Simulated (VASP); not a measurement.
Input of a VASP 6.6.1 run:

INCAR

```
SYSTEM = Mg
  ALGO = Fast
  EDIFF = 1E-6
  EDIFFG = -0.025
  ENCUT = 600
  GGA = PE
  IBRION = 2
  ISIF = 3
  ISMEAR = 0
  LASPH = .True.
  LCHARG = .False.
  LREAL = .False.
  LWAVE = .False.
  NELM = 60
  NSW = 90
  PREC = Accurate
  SIGMA = 0.1
```

The input KPOINTS:

```
k-points
0
Gamma
  14 14 8
  0 0 0
```

File POSCAR:

```
Mg
1.0
    2.7319526973     -1.6016013906     -0.0708275387
    2.7319526973      1.6016013906     -0.0708275387
   -1.9131838321      0.0000000000      5.2872908207
Mg
2
Direct
    0.7499905315      0.2500094685      0.7500000000
    0.2500094685      0.7499905315      0.2500000000
```

Potentials or basis: VASP PAW PBE potentials, release 64 (Mg).

Command:

```console
$ cat potpaw_PBE.64/Mg/POTCAR > POTCAR
$ mpirun -np 1 vasp_std > vasp.out
```

(1) Predict the space group after relaxing (to 0.1 Å).

(2) Estimate the band gap on the k mesh.

(3) What does it give for the relaxed cell?

Results:

(1) Fm-3m (No. 225).

(2) zero (bands 2 and 3 overlap by 2.41 eV).

(3) a = 3.196 Å, b = 3.196 Å, c = 5.573 Å, α = 107.48°, β = 107.48°, γ = 59.90°.

Caveat: the cell differs from its parent crystal (atoms taken out).

Run time: the PBE cell relaxation behind this (2 atoms in its input) took 98 s of wall time on one MPI rank of Intel Xeon 6975P-C (Granite Rapids). The host was shared, so the time is rough.
